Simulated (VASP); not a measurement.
# SbPt (P6_3/mmc) in VASP: further runs

Runs on SbPt. Level: LDA. Tasks: single point.

Program: VASP 6.6.1. These are calculated values, not measurements. Logs are shortened: lines on timing, memory, paths and dates and some standing lists are left out, and cuts for length are marked.

## 1. The cell of the first run

The structure is hexagonal, space group P6_3/mmc (No. 194). The conventional cell has a = 4.147 Å, b = 4.147 Å, c = 5.523 Å, α = 90.00°, β = 90.00°, γ = 120.00°. Sb (site symmetry -6m2) has 6 Pt at 2.76 Å and 6 Sb at 3.65 Å within 3.7 Å. Within 3.6 Å of Pt (site symmetry -3m) lie 2 Pt at 2.76 Å and 6 Sb at 2.76 Å.

## 2. Single point, LDA (20.56 Å³/atom)

File INCAR:

```
PREC     = Accurate       # precision mode
ENCUT    = 520            # plane-wave cutoff, eV
EDIFF    = 1E-6           # SCF threshold, eV
ISMEAR   = 0              # smearing method
SIGMA    = 0.05           # smearing width, eV
LREAL    = F              # projectors in reciprocal space
LASPH    = T              # aspherical terms in the spheres
NELM     = 100            # most SCF steps
ALGO     = Normal         # electronic algorithm
ISIF     = 2              # what is computed and relaxed
LWAVE    = F              # write WAVECAR
LCHARG   = T              # write CHGCAR
GGA      = CA             # functional
LELF     = T              # ELF
LVHAR    = T            
NBANDS   = 23             # bands
```

File KPOINTS:

```
Automatic mesh
0
Gamma
  6 6 4
```

File POSCAR:

```
SbPt
1.0
    4.1466020579      0.0000000000      0.0000000000
   -2.0733010289      3.5910627215      0.0000000000
    0.0000000000      0.0000000000      5.5231826216
Sb Pt
2 2
Direct
    0.3333333333      0.6666666667      0.2500000000
    0.6666666667      0.3333333333      0.7500000000
    0.0000000000      0.0000000000      0.0000000000
    0.0000000000      0.0000000000      0.5000000000
```

Potentials or basis: VASP PAW LDA potentials, release 64 (Sb, Pt).

Started as:

```bash
$ cat potpaw_LDA.64/Sb/POTCAR potpaw_LDA.64/Pt/POTCAR > POTCAR
$ mpirun -np 1 vasp_std > vasp.out
```

OUTCAR:

```text
PREC = Accurate
   ENCUT = 520
   EDIFF = 1E-6
   ISMEAR = 0
   LREAL = F
   LASPH = T
   NELM = 100
   ISIF = 2
   GGA = CA

 ion  position               nearest neighbor table
   1  0.333  0.667  0.250-   3 2.76   4 2.76   3 2.76   4 2.76   3 2.76   4 2.76   2 3.65   2 3.65
                             2 3.65   2 3.65   2 3.65   2 3.65
   2  0.667  0.333  0.750-   3 2.76   4 2.76   3 2.76   4 2.76   3 2.76   4 2.76   1 3.65   1 3.65
                             1 3.65   1 3.65   1 3.65   1 3.65
   3  0.000  0.000  0.000-   4 2.76   4 2.76   1 2.76   2 2.76   1 2.76   2 2.76   2 2.76   1 2.76

   4  0.000  0.000  0.500-   3 2.76   3 2.76   1 2.76   2 2.76   1 2.76   2 2.76   2 2.76   1 2.76

  LATTYP: Found a hexagonal cell.
 ALAT       =     4.1466020579
 C/A-ratio  =     1.3319779773

  Lattice vectors:

 A1 = (   4.1466020579,   0.0000000000,   0.0000000000)
 A2 = (  -2.0733010289,   3.5910627215,   0.0000000000)
 A3 = (   0.0000000000,   0.0000000000,   5.5231826216)

Analysis of symmetry for initial positions (statically):
=====================================================================
 Subroutine PRICEL returns:
 Original cell was already a primitive cell.

 Routine SETGRP: Setting up the symmetry group for a
 hexagonal supercell.

 Subroutine GETGRP returns: Found 24 space group operations
 (whereof 12 operations were pure point group operations)
 out of a pool of 24 trial point group operations.

The static configuration has the point symmetry D_3d.
 The point group associated with its full space group is D_6h.

Analysis of symmetry for dynamics (positions and initial velocities):
=====================================================================
 Subroutine PRICEL returns:
 Original cell was already a primitive cell.

 Routine SETGRP: Setting up the symmetry group for a
 hexagonal supercell.

 Subroutine GETGRP returns: Found 24 space group operations
 (whereof 12 operations were pure point group operations)
 out of a pool of 24 trial point group operations.

The dynamic configuration has the point symmetry D_3d.
 The point group associated with its full space group is D_6h.

 Subroutine INISYM returns: Found 24 space group operations
 (whereof 12 operations are pure point group operations),
 and found     1 'primitive' translations

----------------------------------------------------------------------------------------

                                     Primitive cell

  volume of cell :      82.2441

  direct lattice vectors                    reciprocal lattice vectors
     4.146602058  0.000000000  0.000000000     0.241161314  0.139234549  0.000000000
    -2.073301029  3.591062722  0.000000000     0.000000000  0.278469099  0.000000000
     0.000000000  0.000000000  5.523182622     0.000000000  0.000000000  0.181055031

  length of vectors
     4.146602058  4.146602058  5.523182622     0.278469099  0.278469099  0.181055031

  position of ions in fractional coordinates (direct lattice)
     0.333333333  0.666666667  0.250000000
     0.666666667  0.333333333  0.750000000
     0.000000000  0.000000000  0.000000000
     0.000000000  0.000000000  0.500000000

  ion indices of the primitive-cell ions
   primitive index   ion index
                 1           1
                 2           2
                 3           3
                 4           4

----------------------------------------------------------------------------------------

 KPOINTS: Automatic mesh

Automatic generation of k-mesh.
 Grid dimensions read from file:
 generate k-points for:    6    6    4

 Generating k-lattice:

  Cartesian coordinates                     Fractional coordinates (reciprocal lattice)
     0.040193552  0.023205758  0.000000000     0.166666667  0.000000000  0.000000000
     0.000000000  0.046411516  0.000000000     0.000000000  0.166666667  0.000000000
     0.000000000  0.000000000  0.045263758     0.000000000  0.000000000  0.250000000

  Length of vectors
     0.046411516  0.046411516  0.045263758

  Shift w.r.t. Gamma in fractional coordinates (k-lattice)
     0.000000000  0.000000000  0.000000000

 Subroutine IBZKPT returns following result:
 ===========================================

 Found     21 irreducible k-points:

 Following reciprocal coordinates:
            Coordinates               Weight
  0.000000  0.000000  0.000000      1.000000
  0.166667 -0.000000  0.000000      6.000000
  0.333333  0.000000  0.000000      6.000000
  0.500000 -0.000000  0.000000      3.000000
  0.166667  0.166667  0.000000      6.000000
  0.333333  0.166667  0.000000     12.000000
[... 13 lines left out ...]
  0.333333  0.166667  0.500000     12.000000
  0.333333  0.333333  0.500000      2.000000
   k-points           NKPTS =     21   k-points in BZ     NKDIM =     21   number of bands    NBANDS=     23
   number of dos      NEDOS =    301   number of ions     NIONS =      4
   total plane-waves  NPLWV =  43008
   dimension x,y,z NGX =    32 NGY =   32 NGZ =   42
   dimension x,y,z NGXF=    64 NGYF=   64 NGZF=   84
   ions per type =               2   2
   NGX,Y,Z   is equivalent  to a cutoff of  12.83, 12.83, 12.64 a.u.
   NGXF,Y,Z  is equivalent  to a cutoff of  25.66, 25.66, 25.28 a.u.
 SYSTEM =  unknown system
   PREC   = accura    normal or accurate (medium, high low for compatibility)
   ISTART =      0    job   : 0-new  1-cont  2-samecut
   ICHARG =      2    charge: 1-file 2-atom 10-const
   ISPIN  =      1    spin polarized calculation?
   LNONCOLLINEAR =      F non collinear calculations
   LSORBIT =      F    spin-orbit coupling
   LASPH  =      T    aspherical Exc in radial PAW
   ENCUT  =  520.0 eV  38.22 Ry    6.18 a.u.   7.71  7.71 10.27*2*pi/ulx,y,z
   NELM   =    100;   NELMIN=  2; NELMDL= -5     # of ELM steps
   EDIFF  = 0.1E-05   stopping-criterion for ELM
   LREAL  =      F    real-space projection
   EDIFFG = 0.1E-04   stopping-criterion for IOM
   NSW    =      0    number of steps for IOM
   IBRION =     -1    ionic relax: 0-MD 1-quasi-New 2-CG
   NFREE  =      0    steps in history (QN), initial steepest desc. (CG)
   ISIF   =      2    stress and relaxation
   ISYM   =      2    0-nonsym 1-usesym 2-fastsym
   POTIM  = 0.5000    time-step for ionic-motion
   TEBEG  =    0.0;   TEEND  =   0.0 temperature during run
   PSTRESS=    0.0 pullay stress
   NELECT =      30.0000    total number of electrons
   NUPDOWN=      -1.0000    fix difference up-down
   EMIN   =  10.00;   EMAX   =-10.00  energy-range for DOS
   EFERMI =   0.00;   METHOD = LEGACY
   ISMEAR =     0;   SIGMA  =   0.05  broadening in eV -4-tet -1-fermi 0-gaus
   EFERMI_NEDOS =   21; number of points for ismear=-14 and -15
   IALGO  =     38    algorithm
   IMIX   =      4    mixing-type and parameters
     AMIX     =   0.40;   BMIX     =  1.00
     AMIX_MAG =   1.60;   BMIX_MAG =  1.00
  volume/ion in A,a.u.               =      20.56       138.75
  Fermi-wavevector in a.u.,A,eV,Ry     =   1.169716  2.210442 18.615966  1.368235
  Thomas-Fermi vector in A             =   2.306185
   LORBIT       =      0    0 simple, 1 ext, 2 COOP (PROOUT), +10 PAW based schemes
   GGA     = CA    functional components
   LHFCALC =     F    Hartree Fock is set to
   AEXX    =    0.0000 exact exchange contribution
   IVDW    =     0    specifies the selected vdW correction
   LEPSILON=     F    determine dielectric tensor
   LRPA    =     F    only Hartree local field effects (RPA)
 non-spin polarized calculation
 Gauss-broadening in eV      SIGMA  =   0.05
  energy-cutoff  :      520.00
  volume of cell :       82.24
 maximum number of plane-waves:      2246
 NGX is ok and might be reduce to    32

 number of electron      30.0000004 magnetization

 Free energy of the ion-electron system (eV)
  ---------------------------------------------------
  ext. energy  EPLUGINS =         0.00000000
  ---------------------------------------------------
  free energy    TOTEN  =       -26.35931522 eV

  energy without entropy =      -26.35766489  energy(sigma->0) =      -26.35849005

 E-fermi :   9.7876     XC(G=0): -11.5723

 val. band max:        9.7521271477   @ k =   0.0000   0.0000   0.0000
 cond. band min:       9.9597147485   @ k =   0.3333   0.0000   0.0000
 fundamental gap:      0.2075876008
 Fermi energy:         9.7876314228

 k-point     1 :       0.0000    0.0000    0.0000
  band No.  band energies     occupation
      1      -3.0071      2.00000
      2       0.7747      2.00000
      3       2.8964      2.00000
      4       3.9138      2.00000
      5       3.9138      2.00000
      6       4.0572      2.00000
[... 15 lines left out ...]
     22      15.1035      0.00000
     23      17.7107      0.00000

 k-point     2 :       0.1667   -0.0000    0.0000
  band No.  band energies     occupation
      1      -2.6746      2.00000
      2       0.4815      2.00000
      3       3.2955      2.00000
      4       3.9569      2.00000
      5       3.9902      2.00000
      6       4.4342      2.00000
[... 15 lines left out ...]
     22      16.3634      0.00000
     23      16.4278      0.00000

 k-point     3 :       0.3333    0.0000    0.0000
  band No.  band energies     occupation
      1      -1.7577      2.00000
      2      -0.0203      2.00000
      3       3.1792      2.00000
      4       4.0472      2.00000
      5       4.3066      2.00000
      6       4.5150      2.00000
[... 15 lines left out ...]
     22      15.3369      0.00000
     23      17.3279      0.00000

 k-point     4 :       0.5000   -0.0000    0.0000
  band No.  band energies     occupation
      1      -0.7784      2.00000
      2      -0.5350      2.00000
      3       2.2813      2.00000
      4       4.0224      2.00000
      5       4.3971      2.00000
      6       4.7338      2.00000
[... 15 lines left out ...]
     22      15.0971      0.00000
     23      19.3588      0.00000

 k-point     5 :       0.1667    0.1667    0.0000
  band No.  band energies     occupation
      1      -2.0448      2.00000
      2       0.1229      2.00000
      3       3.5620      2.00000
      4       4.0209      2.00000
      5       4.0377      2.00000
      6       4.6369      2.00000
[... 15 lines left out ...]
     22      16.3652      0.00000
     23      16.9953      0.00000

 k-point     6 :       0.3333    0.1667    0.0000
  band No.  band energies     occupation
      1      -1.0065      2.00000
      2      -0.2705      2.00000
      3       2.5141      2.00000
      4       3.9237      2.00000
      5       4.2464      2.00000
      6       4.9270      2.00000
[... 15 lines left out ...]
     22      17.3538      0.00000
     23      17.7674      0.00000

 k-point     7 :       0.3333    0.3333    0.0000
  band No.  band energies     occupation
      1      -0.4091      2.00000
      2      -0.4091      2.00000
      3       2.0878      2.00000
      4       3.8508      2.00000
      5       3.8508      2.00000
      6       5.1935      2.00000
[... 275 lines left out ...]
     22      17.5820      0.00000
     23      18.5413      0.00000

 k-point    18 :       0.5000   -0.0000    0.5000
  band No.  band energies     occupation
      1      -0.5043      2.00000
      2      -0.5043      2.00000
      3       3.1455      2.00000
      4       3.1455      2.00000
      5       4.9346      2.00000
      6       4.9346      2.00000
[... 15 lines left out ...]
     22      17.1571      0.00000
     23      19.7426      0.00000

 k-point    19 :       0.1667    0.1667    0.5000
  band No.  band energies     occupation
      1      -1.0720      2.00000
      2      -1.0720      2.00000
      3       3.7716      2.00000
      4       3.7716      2.00000
      5       4.8283      2.00000
      6       4.8283      2.00000
[... 15 lines left out ...]
     22      16.2476      0.00000
     23      17.7004      0.00000

 k-point    20 :       0.3333    0.1667    0.5000
  band No.  band energies     occupation
      1      -0.5323      2.00000
      2      -0.5323      2.00000
      3       3.4179      2.00000
      4       3.4179      2.00000
      5       4.6752      2.00000
      6       4.6752      2.00000
[... 15 lines left out ...]
     22      17.1077      0.00000
     23      18.0441      0.00000

 k-point    21 :       0.3333    0.3333    0.5000
  band No.  band energies     occupation
      1      -0.3481      2.00000
      2      -0.3481      2.00000
      3       3.9425      2.00000
      4       3.9425      2.00000
      5       4.0140      2.00000
      6       4.0140      2.00000
[... 15 lines left out ...]
     22      15.9364      0.00000
     23      18.4267      0.00000

------------------------ aborting loop because EDIFF is reached ----------------------------------------

  FORCE on cell =-STRESS in cart. coord.  units (eV):
  Direction    XX          YY          ZZ          XY          YZ          ZX
  --------------------------------------------------------------------------------------
  -------------------------------------------------------------------------------------
  Total       -1.3937116     -1.3937116     -1.2518204     -0.0000000      0.0000000      0.0000000
  in kB      -27.1505570    -27.1505570    -24.3864083     -0.0000000      0.0000000      0.0000000
  external PRESSURE =     -26.2291741 kB  Pullay stress =       0.0000000 kB

 VOLUME and BASIS-vectors are now :
 -----------------------------------------------------------------------------
  energy-cutoff  :      520.00
  volume of cell :       82.24
      direct lattice vectors                 reciprocal lattice vectors
     4.146602058  0.000000000  0.000000000     0.241161314  0.139234549  0.000000000
    -2.073301029  3.591062722  0.000000000     0.000000000  0.278469099  0.000000000
     0.000000000  0.000000000  5.523182622     0.000000000  0.000000000  0.181055031

 POSITION                                       TOTAL-FORCE (eV/Angst)
 -----------------------------------------------------------------------------------
     -0.00000      2.39404      1.38080         0.000000      0.000000      0.000000
      2.07330      1.19702      4.14239         0.000000      0.000000      0.000000
      0.00000      0.00000      0.00000        -0.000000      0.000000      0.000000
      0.00000      0.00000      2.76159        -0.000000      0.000000      0.000000
 -----------------------------------------------------------------------------------
    total drift:                               -0.000000      0.000000      0.000000

  FREE ENERGIE OF THE ION-ELECTRON SYSTEM (eV)
  ---------------------------------------------------
  free  energy   TOTEN  =       -26.3593152164 eV

  energy  without entropy=      -26.3576648912  energy(sigma->0) =      -26.35849005
```

Run time: 58 s. Hardware: 1 thread of Oxide Virtual Turin-like, shared host; peak memory 0.15 GiB.

Results:

```
Free energy            : -26.3593 eV
Pressure               : -2.6 GPa
Band gap on the k mesh : zero (bands 15 and 16 overlap by 4.04 eV)
```

Caveat: spin-orbit coupling is left out, which moves the levels of the heavy elements.

## 3. Single point, LDA (20.96 Å³/atom)

This run uses another cell than the first one, of 20.96 Å³/atom.

File INCAR:

```
ALGO = Normal
EDIFF = 1E-6
ENCUT = 520
GGA = CA
ISIF = 2
ISMEAR = 0
LASPH = T
LCHARG = T
LELF = T
LREAL = F
LVHAR = T
LWAVE = F
NBANDS = 23
NELM = 60
PREC = Accurate
SIGMA = 0.05
```

File KPOINTS:

```
k-points
0
Gamma
  6 6 4
```

File POSCAR:

```
SbPt
1.0
    4.1735287998      0.0000000000      0.0000000000
   -2.0867643999      3.6143819640      0.0000000000
    0.0000000000      0.0000000000      5.5590484488
Sb Pt
2 2
Direct
    0.3333333333      0.6666666667      0.2500000000
    0.6666666667      0.3333333333      0.7500000000
    0.0000000000      0.0000000000      0.0000000000
    0.0000000000      0.0000000000      0.5000000000
```

Potentials or basis: VASP PAW LDA potentials, release 64 (Sb, Pt).

Started as:

```bash
$ cat potpaw_LDA.64/Sb/POTCAR potpaw_LDA.64/Pt/POTCAR > POTCAR
$ mpirun -np 1 vasp_std > vasp.out
```

It took 55 s on 1 thread of Oxide Virtual Turin-like, shared host; peak memory 0.15 GiB.

It converged, with:

```yaml
Free_energy: -26.3202 eV
Pressure: -5.2 GPa
Band_gap_on_the_k_mesh: zero (bands 15 and 16 overlap by 3.94 eV)
```

Levels at points of the mesh, in eV from the Fermi level:
```csv
k point,band 13,band 14,band 15,band 16,band 17,band 18
"(0.00, 0.00, 0.00)",-0.01,-0.01,0.73,2.26,2.52,3.46
"(0.50, 0.00, 0.00)",-2.54,-2.19,-2.02,-0.66,1.85,4.24
"(0.00, 0.00, 0.50)",-1.22,-1.22,2.31,2.31,2.31,2.31
"(0.50, 0.00, 0.50)",-2.89,-2.89,0.44,0.44,1.68,1.68
```

Caveat: the cell stands under tension; spin-orbit coupling is left out, which moves the levels of the heavy elements.

The gap in the log of VASP goes by the Fermi energy; the results here count the filled bands.